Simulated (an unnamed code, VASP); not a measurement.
## One calculation of AlN, two programs

Contents of INCAR:

```
SYSTEM = AlN
  PREC = Accurate
  ENCUT = 600
  EDIFF = 1E-6
  ISMEAR = -1
  SIGMA = 0.1
  LREAL = .FALSE.
  LASPH = .TRUE.
  NELM = 60
  ALGO = Normal
  ISIF = 3
  LWAVE = .FALSE.
  LCHARG = .FALSE.
  GGA = PE
  IBRION = 2
  NSW = 60
  EDIFFG = -0.005
```

File KPOINTS:

```
Automatic mesh
0
G
  16 16 16
  0 0 0
```

File POSCAR:

```
AlN
1.0
    0.0000000000      2.1544346900      2.1544346900
    2.1544346900      0.0000000000      2.1544346900
    2.1544346900      2.1544346900      0.0000000000
Al N
1 1
Direct
    0.0000000000      0.0000000000      0.0000000000
    0.5000000000      0.5000000000      0.5000000000
```

Input for the unnamed code:

```yaml
crystal:
  lattice:
    - [0.0, 2.15443469, 2.15443469]
    - [2.15443469, 0.0, 2.15443469]
    - [2.15443469, 2.15443469, 0.0]
  atoms:
    - { symbol: Al, position: [0.0, 0.0, 0.0] }
    - { symbol: "N", position: [0.5, 0.5, 0.5] }
kpoints:
  mp_grid: { grid: [16, 16, 16] }
scf:
  occupations: { method: fermi_dirac, width: 0.1 }
hamiltonian:
  xc: pbe
  pseudopotentials: { kind: paw }
output:
  forces: true
  stress: true
relax:
  f_tol: 0.005
  max_steps: 40
  cell: {}
```

Alike in both runs: task relaxation of cell and atoms; functional PBE; k mesh 16 × 16 × 16; occupations fermi-dirac, width 0.1 eV; no spin polarisation.

|  | VASP | unnamed code |
| --- | --- | --- |
| version | VASP 6.6.1 | unnamed code |
| potentials or method | VASP PAW PBE potentials, release 64 (Al, N) | PAW with the unnamed code's default frozen-core files, scalar-relativistic |
| plane-wave cutoff (eV) | 600 | 420 |
| valence electrons in the cell | 8 | 8 |

The unnamed code gave:

```
relaxed volume (Å³/atom)                                        : 8.43
relaxed length of the cell vector where the two differ most in proportion (Å) : 2.878
```

Problem. Estimate VASP's values.

Solution. Relaxed volume (Å³/atom): 8.42; relaxed length of the cell vector where the two differ most in proportion (Å): 2.877.

Noted on VASP's run: the volume moved by over 15 %.

Cost of the runs:

|  | unnamed code | VASP |
| --- | --- | --- |
| wall time | 12 s | not given |
| run on | 1 thread | 1 core |
| processor | Arm Neoverse V1 | Intel Xeon 8259CL |
| launch command | `dft run input.yaml --threads 1 --pin off --max-ram 3584MiB --backend cpu --events-out ev --progress --plain --runs-dir out` | `mpirun -np 1 vasp_std > vasp.out` |

Each run was timed once on a host shared with other jobs, which can slow it. The unnamed code's time covers its whole relaxation, of 8 steps. The unnamed code was a development build.
